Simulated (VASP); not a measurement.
# ScInF6 (Fm-3m) in VASP: single point with PBE

Aim: the single point of ScInF6 with PBE.

All numbers are computed with VASP 6.6.1; they aren't measurements. Logs are shortened: lines on timing, memory, paths and dates and some standing lists are left out, and cuts for length are marked.

## 1. The cell of the first run

Symmetry: Fm-3m, No. 225, cubic system. The conventional cell has a = 8.250 Å, b = 8.250 Å, c = 8.250 Å, α = 90.00°, β = 90.00°, γ = 90.00°. Within 2.7 Å of Sc (site symmetry m-3m) lie 6 F at 2.03 Å. In (site symmetry m-3m) has 6 F at 2.10 Å within 2.8 Å. F (site symmetry 4mm) has 1 Sc at 2.03 Å and 1 In at 2.10 Å within 2.7 Å.

## 2. Single point, PBE

File POSCAR:

```
ScInF6
1.0
    0.0000000000      4.1250198071      4.1250198071
    4.1250198071      0.0000000000      4.1250198071
    4.1250198071      4.1250198071      0.0000000000
Sc In F
1 1 6
Direct
    0.5000000000      0.5000000000      0.5000000000
    0.0000000000      0.0000000000      0.0000000000
    0.7457957339      0.2542042661      0.2542042661
    0.2542042661      0.7457957339      0.7457957339
    0.2542042661      0.7457957339      0.2542042661
    0.7457957339      0.2542042661      0.7457957339
    0.2542042661      0.2542042661      0.7457957339
    0.7457957339      0.7457957339      0.2542042661
```

File INCAR.step1:

```
PREC = Accurate
ENCUT = 520
EDIFF = 1E-7
ISMEAR = 0
SIGMA = 0.02
LREAL = F
LASPH = T
NELM = 100
ALGO = Normal
ISIF = 2
LWAVE = F
LCHARG = T
LMAXMIX = 4
GGA = PE
NBANDS = 43
```

File KPOINTS.step1:

```
regular mesh
0
Gamma
  6 6 6
```

File INCAR.step2:

```
PREC = Accurate
ENCUT = 520
EDIFF = 1E-7
ISMEAR = -5
SIGMA = 0.02
LREAL = F
LASPH = T
NELM = 100
ALGO = Normal
ISIF = 2
LWAVE = F
LCHARG = F
LMAXMIX = 4
GGA = PE
LORBIT = 11
NEDOS = 1001
ICHARG = 11
```

File KPOINTS.step2:

```
regular mesh
0
Gamma
  9 9 9
```

Potentials or basis: VASP PAW PBE potentials, release 64 (Sc_sv, In_d, F).

On the command line:

```sh
$ cat potpaw_PBE.64/Sc_sv/POTCAR potpaw_PBE.64/In_d/POTCAR potpaw_PBE.64/F/POTCAR > POTCAR
$ cp INCAR.step1 INCAR
$ cp KPOINTS.step1 KPOINTS
$ mpirun -np 1 vasp_std > vasp.out
$ cp INCAR.step2 INCAR
$ cp KPOINTS.step2 KPOINTS
$ mpirun -np 1 vasp_std > vasp.out
```

OUTCAR:

```text
PREC = Accurate
   ENCUT = 520
   EDIFF = 1E-7
   ISMEAR = -5
   LREAL = F
   LASPH = T
   NELM = 100
   ISIF = 2
   GGA = PE
   LORBIT = 11
   ICHARG = 11

 ion  position               nearest neighbor table
   1  0.500  0.500  0.500-   3 2.03   4 2.03   5 2.03   6 2.03   7 2.03   8 2.03
   2  0.000  0.000  0.000-   3 2.10   4 2.10   5 2.10   6 2.10   7 2.10   8 2.10
   3  0.746  0.254  0.254-   1 2.03   2 2.10
   4  0.254  0.746  0.746-   1 2.03   2 2.10
   5  0.254  0.746  0.254-   1 2.03   2 2.10
   6  0.746  0.254  0.746-   1 2.03   2 2.10
   7  0.254  0.254  0.746-   1 2.03   2 2.10
   8  0.746  0.746  0.254-   1 2.03   2 2.10

  LATTYP: Found a face centered cubic cell.
 ALAT       =     8.2500396142

  Lattice vectors:

 A1 = (   0.0000000000,   4.1250198071,   4.1250198071)
 A2 = (   4.1250198071,   0.0000000000,   4.1250198071)
 A3 = (   4.1250198071,   4.1250198071,   0.0000000000)

Analysis of symmetry for initial positions (statically):
=====================================================================
 Subroutine PRICEL returns:
 Original cell was already a primitive cell.

 Routine SETGRP: Setting up the symmetry group for a
 face centered cubic supercell.

 Subroutine GETGRP returns: Found 48 space group operations
 (whereof 48 operations were pure point group operations)
 out of a pool of 48 trial point group operations.

The static configuration has the point symmetry O_h .

Analysis of symmetry for dynamics (positions and initial velocities):
=====================================================================
 Subroutine PRICEL returns:
 Original cell was already a primitive cell.

 Routine SETGRP: Setting up the symmetry group for a
 face centered cubic supercell.

 Subroutine GETGRP returns: Found 48 space group operations
 (whereof 48 operations were pure point group operations)
 out of a pool of 48 trial point group operations.

The dynamic configuration has the point symmetry O_h .

 Subroutine INISYM returns: Found 48 space group operations
 (whereof 48 operations are pure point group operations),
 and found     1 'primitive' translations

----------------------------------------------------------------------------------------

                                     Primitive cell

  volume of cell :     140.3809

  direct lattice vectors                    reciprocal lattice vectors
     0.000000000  4.125019807  4.125019807    -0.121211539  0.121211539  0.121211539
     4.125019807  0.000000000  4.125019807     0.121211539 -0.121211539  0.121211539
     4.125019807  4.125019807  0.000000000     0.121211539  0.121211539 -0.121211539

  length of vectors
     5.833658956  5.833658956  5.833658956     0.209944544  0.209944544  0.209944544

  position of ions in fractional coordinates (direct lattice)
     0.500000000  0.500000000  0.500000000
     0.000000000  0.000000000  0.000000000
     0.745795734  0.254204266  0.254204266
     0.254204266  0.745795734  0.745795734
     0.254204266  0.745795734  0.254204266
     0.745795734  0.254204266  0.745795734
     0.254204266  0.254204266  0.745795734
     0.745795734  0.745795734  0.254204266

  ion indices of the primitive-cell ions
   primitive index   ion index
                 1           1
                 2           2
                 3           3
                 4           4
                 5           5
                 6           6
                 7           7
                 8           8

----------------------------------------------------------------------------------------

 KPOINTS: regular mesh

Automatic generation of k-mesh.
 Grid dimensions read from file:
 generate k-points for:    9    9    9

 Generating k-lattice:

  Cartesian coordinates                     Fractional coordinates (reciprocal lattice)
    -0.013467949  0.013467949  0.013467949     0.111111111  0.000000000  0.000000000
     0.013467949 -0.013467949  0.013467949     0.000000000  0.111111111  0.000000000
     0.013467949  0.013467949 -0.013467949     0.000000000  0.000000000  0.111111111

  Length of vectors
     0.023327172  0.023327172  0.023327172

  Shift w.r.t. Gamma in fractional coordinates (k-lattice)
     0.000000000  0.000000000  0.000000000

 TETIRR: Found    115 inequivalent tetrahedra from     4374

 Subroutine IBZKPT returns following result:
 ===========================================

 Found     35 irreducible k-points:

 Following reciprocal coordinates:
            Coordinates               Weight
  0.000000  0.000000  0.000000      1.000000
  0.111111  0.000000  0.000000      8.000000
  0.222222  0.000000  0.000000      8.000000
  0.333333  0.000000  0.000000      8.000000
  0.444444  0.000000  0.000000      8.000000
  0.111111  0.111111  0.000000      6.000000
[... 16 lines left out ...]
 -0.333333  0.333333  0.000000     12.000000
  0.444444  0.444444  0.000000      6.000000
 [... further k-points ...]
   k-points           NKPTS =     35   k-points in BZ     NKDIM =     35   number of bands    NBANDS=     39
   number of dos      NEDOS =   1001   number of ions     NIONS =      8
   total plane-waves  NPLWV = 110592
   dimension x,y,z NGX =    48 NGY =   48 NGZ =   48
   dimension x,y,z NGXF=    96 NGYF=   96 NGZF=   96
   ions per type =               1   1   6
   NGX,Y,Z   is equivalent  to a cutoff of  13.68, 13.68, 13.68 a.u.
   NGXF,Y,Z  is equivalent  to a cutoff of  27.36, 27.36, 27.36 a.u.
 SYSTEM =  unknown system
   PREC   = accura    normal or accurate (medium, high low for compatibility)
   ISTART =      0    job   : 0-new  1-cont  2-samecut
   ICHARG =     11    charge: 1-file 2-atom 10-const
   ISPIN  =      1    spin polarized calculation?
   LNONCOLLINEAR =      F non collinear calculations
   LSORBIT =      F    spin-orbit coupling
   LASPH  =      T    aspherical Exc in radial PAW
   ENCUT  =  520.0 eV  38.22 Ry    6.18 a.u.  10.85 10.85 10.85*2*pi/ulx,y,z
   NELM   =    100;   NELMIN=  2; NELMDL=  0     # of ELM steps
   EDIFF  = 0.1E-06   stopping-criterion for ELM
   LREAL  =      F    real-space projection
   EDIFFG = 0.1E-05   stopping-criterion for IOM
   NSW    =      0    number of steps for IOM
   IBRION =     -1    ionic relax: 0-MD 1-quasi-New 2-CG
   NFREE  =      0    steps in history (QN), initial steepest desc. (CG)
   ISIF   =      2    stress and relaxation
   ISYM   =      2    0-nonsym 1-usesym 2-fastsym
   POTIM  = 0.5000    time-step for ionic-motion
   TEBEG  =    0.0;   TEEND  =   0.0 temperature during run
   PSTRESS=    0.0 pullay stress
   NELECT =      66.0000    total number of electrons
   NUPDOWN=      -1.0000    fix difference up-down
   EMIN   =  10.00;   EMAX   =-10.00  energy-range for DOS
   EFERMI =   0.00;   METHOD = LEGACY
   ISMEAR =    -5;   SIGMA  =   0.02  broadening in eV -4-tet -1-fermi 0-gaus
   EFERMI_NEDOS =   21; number of points for ismear=-14 and -15
   IALGO  =     38    algorithm
   IMIX   =      4    mixing-type and parameters
     AMIX     =   0.40;   BMIX     =  1.00
     AMIX_MAG =   1.60;   BMIX_MAG =  1.00
  volume/ion in A,a.u.               =      17.55       118.42
  Fermi-wavevector in a.u.,A,eV,Ry     =   1.272976  2.405575 22.047793  1.620467
  Thomas-Fermi vector in A             =   2.405825
   LORBIT       =     11    0 simple, 1 ext, 2 COOP (PROOUT), +10 PAW based schemes
   GGA     = PE    functional components
   LHFCALC =     F    Hartree Fock is set to
   AEXX    =    0.0000 exact exchange contribution
   IVDW    =     0    specifies the selected vdW correction
   LEPSILON=     F    determine dielectric tensor
   LRPA    =     F    only Hartree local field effects (RPA)
 non-spin polarized calculation
 Fermi weights with tetrahedron method with Bloechl corrections
  energy-cutoff  :      520.00
  volume of cell :      140.38
 maximum number of plane-waves:      3796
 NGX is ok and might be reduce to    48

 number of electron      65.9999975 magnetization

 Free energy of the ion-electron system (eV)
  ---------------------------------------------------
  ext. energy  EPLUGINS =         0.00000000
  ---------------------------------------------------
  free energy    TOTEN  =       -45.53910544 eV

  energy without entropy =      -45.53910544  energy(sigma->0) =      -45.53910544

 E-fermi :  -3.0746     XC(G=0):  -7.9872

 val. band max:       -3.1169281066   @ k =   0.0000   0.0000   0.0000
 cond. band min:       2.6102329512   @ k =   0.0000   0.0000   0.0000
 fundamental gap:      5.7271610578
 Fermi energy:        -3.0746488352

 k-point     1 :       0.0000    0.0000    0.0000
  band No.  band energies     occupation
      1     -49.3102      2.00000
      2     -28.1339      2.00000
      3     -28.1339      2.00000
      4     -28.1339      2.00000
      5     -23.2211      2.00000
      6     -22.9166      2.00000
[... 31 lines left out ...]
     38       5.9480      0.00000
     39       5.9480      0.00000

 k-point     2 :       0.1111    0.0000    0.0000
  band No.  band energies     occupation
      1     -49.3102      2.00000
      2     -28.1345      2.00000
      3     -28.1340      2.00000
      4     -28.1340      2.00000
      5     -23.2039      2.00000
      6     -22.9110      2.00000
[... 913 lines left out ...]
     38       5.5977      0.00000
     39       6.1919      0.00000

 k-point    24 :       0.4444    0.4444    0.0000
  band No.  band energies     occupation
      1     -49.3102      2.00000
      2     -28.1353      2.00000
      3     -28.1345      2.00000
      4     -28.1345      2.00000
      5     -23.1218      2.00000
      6     -22.9964      2.00000
[... 31 lines left out ...]
     38       5.9628      0.00000
     39       6.4070      0.00000

 [... further k-points ...]
[... 5 lines left out ...]
  --------------------------------------------------------------------------------------
  -------------------------------------------------------------------------------------
  Total        0.3221001      0.3221001      0.3221001     -0.0000000     -0.0000000      0.0000000
  in kB        3.6761504      3.6761504      3.6761504     -0.0000000     -0.0000000      0.0000000
  external PRESSURE =       3.6761504 kB  Pullay stress =       0.0000000 kB

 VOLUME and BASIS-vectors are now :
 -----------------------------------------------------------------------------
  energy-cutoff  :      520.00
  volume of cell :      140.38
      direct lattice vectors                 reciprocal lattice vectors
     0.000000000  4.125019807  4.125019807    -0.121211539  0.121211539  0.121211539
     4.125019807  0.000000000  4.125019807     0.121211539 -0.121211539  0.121211539
     4.125019807  4.125019807  0.000000000     0.121211539  0.121211539 -0.121211539

 POSITION                                       TOTAL-FORCE (eV/Angst)
 -----------------------------------------------------------------------------------
      4.12502      4.12502      4.12502        -0.000000     -0.000000      0.000000
      0.00000      0.00000      0.00000        -0.000000      0.000000      0.000000
      2.09720      4.12502      4.12502        -0.025913      0.000000      0.000000
      6.15284      4.12502      4.12502         0.025913      0.000000      0.000000
      4.12502      2.09720      4.12502        -0.000000     -0.025913      0.000000
      4.12502      6.15284      4.12502        -0.000000      0.025913      0.000000
      4.12502      4.12502      2.09720        -0.000000      0.000000     -0.025913
      4.12502      4.12502      6.15284        -0.000000      0.000000      0.025913
 -----------------------------------------------------------------------------------
    total drift:                                0.000000     -0.000000     -0.000000

  FREE ENERGIE OF THE ION-ELECTRON SYSTEM (eV)
  ---------------------------------------------------
  free  energy   TOTEN  =       -45.5391054359 eV

  energy  without entropy=      -45.5391054359  energy(sigma->0) =      -45.53910544

 total charge

# of ion       s       p       d       tot
------------------------------------------
    1        2.181   6.236   0.912   9.330
    2        0.517   0.545  10.090  11.153
    3        1.735   4.375   0.000   6.110
    4        1.735   4.375   0.000   6.110
    5        1.735   4.375   0.000   6.110
    6        1.735   4.375   0.000   6.110
    7        1.735   4.375   0.000   6.110
    8        1.735   4.375   0.000   6.110
--------------------------------------------------
tot         13.110  33.033  11.002  57.145
```

Run time: 2.4 min. Hardware: 1 thread of Intel Xeon 6975P-C (Granite Rapids), shared host; peak memory 0.4 GiB.

What came out:

```yaml
Valence_electrons_inside_the_program's_atomic_spheres: Sc 9.33; In 11.15; F 6.11
```

Levels at points of the mesh, in eV from the valence-band top:
```csv
k point,band 29,band 30,band 31,band 32,band 33,band 34,band 35,band 36,band 37,band 38
"(0.00, 0.00, 0.00)",-0.51,-0.51,0.00,0.00,0.00,5.73,6.88,6.88,6.88,9.06
```

Caveat: spin-orbit coupling is left out, which moves the levels of the heavy elements.
